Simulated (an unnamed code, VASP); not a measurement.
ZnSe: VASP beside the unnamed code

INCAR

```
SYSTEM = ZnSe
PREC = Accurate
ENCUT = 520
EDIFF = 1E-6
ISMEAR = 0
SIGMA = 0.05
LREAL = .False.
LASPH = .True.
NELM = 100
ALGO = Normal
ISIF = 2
LWAVE = .False.
LCHARG = .True.
GGA = CA
LELF = .True.
LVHAR = .True.
NBANDS = 16
```

KPOINTS

```
Automatic mesh
0
Gamma
  10 10 10
  0 0 0
```

File POSCAR:

```
ZnSe
1.0
    0.0000000000      2.5617114652      2.7220395975
    2.7220395975      0.0000000000      2.7220395975
    2.7220395975      2.5617114652      0.0000000000
Zn Se
1 1
Direct
    0.0000000000      0.0000000000      0.0000000000
    0.7500000000      0.7500000000      0.7500000000
```

Input for the unnamed code:

```yaml
crystal:
  lattice:
    - [0.0, 2.5617114652, 2.7220395975]
    - [2.7220395975, 0.0, 2.7220395975]
    - [2.7220395975, 2.5617114652, 0.0]
  atoms:
    - { symbol: Zn, position: [0.0, 0.0, 0.0] }
    - { symbol: Se, position: [0.75, 0.75, 0.75] }
basis:
  ecutwfc: 520.0
kpoints:
  mp_grid: { grid: [10, 10, 10] }
hamiltonian:
  xc: lda
  pseudopotentials: { kind: paw, paw: { folder: soft_1 } }
scf:
  occupations: { method: gaussian, width: 0.05 }
output:
  forces: true
  stress: true
  eigenvalues: true
```

Alike in both runs: task single point; functional LDA; k mesh 10 × 10 × 10; occupations gaussian, width 0.05 eV; no spin polarisation.

```csv
,VASP,unnamed code
version,VASP 6.6.1,unnamed code
potentials or method,"VASP PAW LDA potentials, release 64 (Zn, Se), cutoff 520 eV","scalar-relativistic, plane waves, PAW"
valence electrons in the cell,18,28
```

```csv
,VASP,unnamed code,unnamed code less VASP
gap on the k mesh at the Fermi level (eV),1.70,1.65,-0.056
least direct gap on the mesh (eV),1.70,1.65,-0.056
pressure (GPa),12.7,12.1,-0.64
"traceless stress, the component that is largest in VASP (GPa)",1.03,1.05,+0.023
```

LDA's correlation is that of Perdew and Zunger in VASP and of Perdew and Wang (1992) in the unnamed code. VASP's potentials hold 18 valence electrons a cell and the unnamed code's 28, so a difference there can come from the potentials and not from the codes.

Run times:

|  | VASP | unnamed code |
| --- | --- | --- |
| wall time | not given | 5.8 s |
| run on | 1 core | 1 thread |
| processor | Intel Xeon 6975P-C (Granite Rapids) | Intel Xeon 6975P-C (Granite Rapids) |
| launch command | `mpirun -np 1 vasp_std > vasp.out` | `dft run input.yaml --threads 1 --pin off --max-ram 2048MiB --backend cpu --events-out ev --progress --plain --runs-dir out` |

Each time is that of a single run on a host shared with other jobs, which can slow it. A run may also have computed things that aren't shown. The unnamed code was a development build.
